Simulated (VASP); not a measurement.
Write the native input for VASP 6.6.1 that does the following.

```
Task                   : electric field gradients
Functional             : PBEsol
Potentials or basis    : VASP PAW PBE potentials, release 64 (In_d, Se)
Cutoff                 : 520 eV
k mesh                 : 7 × 7 × 6
Occupations            : fermi-dirac, width 0.02 eV
Spin                   : no spin polarisation
Dipole correction      : no
Further INCAR settings : ALGO = Normal; EDIFF = 1e-08; NBANDS = 27
```

The structure of InSe lies in POSCAR:

```
InSe
1.0
    5.8987276766     -2.1430185402     -0.0571935402
    5.8370776766      1.9669814598     -0.1188435402
   -1.6642705423     -0.0408636106      4.3476476418
In Se
2 2
Direct
    0.8840000000      0.8840000000      0.0050000000
    0.1160000000      0.1160000000      0.9950000000
    0.6600000000      0.6600000000      0.6420000000
    0.3400000000      0.3400000000      0.3580000000
```

This cell differs from its parent crystal: equal xy, yz and zx shear strains of -3 %.

One way to write it, as run:

INCAR

```
  PREC = Accurate
  ENCUT = 520
  EDIFF = 1E-8
  ISMEAR = -1
  SIGMA = 0.02
  LREAL = F
  LASPH = T
  NELM = 60
  ALGO = Normal
  ISIF = 2
  LWAVE = F
  LCHARG = F
  GGA = PS
  LEFG = T
  NBANDS = 27
```

KPOINTS

```
regular mesh
0
Gamma
  7 7 6
```

Potentials or basis: VASP PAW PBE potentials, release 64 (In_d, Se).

Run with:

```sh
$ cat potpaw_PBE.64/In_d/POTCAR potpaw_PBE.64/Se/POTCAR > POTCAR
$ mpirun -np 1 vasp_std > vasp.out
```

Results of the run:

| Item | Value |
| --- | --- |
| Pressure | 0.3 GPa |
| Largest force | 0.956 eV/Å |
| Band gap on the k mesh | 1.01 eV (least direct gap 1.27 eV) |
| Largest electric field gradient by atom | In -200.1; Se +82.6 V/Å² |

Caveat: the cell differs from its parent crystal (equal xy, yz and zx shear strains of -3 %); without QUAD_EFG the Cq values of the log hold for a quadrupole moment of 1 mb, not for the nuclei; the PAW data sets were made with another functional, which shifts forces and pressure a little; spin-orbit coupling is left out, which moves the levels of the heavy elements.

Run time: 12 min on 1 thread of Intel Xeon 8481C (shared host), peak memory 0.53 GiB.
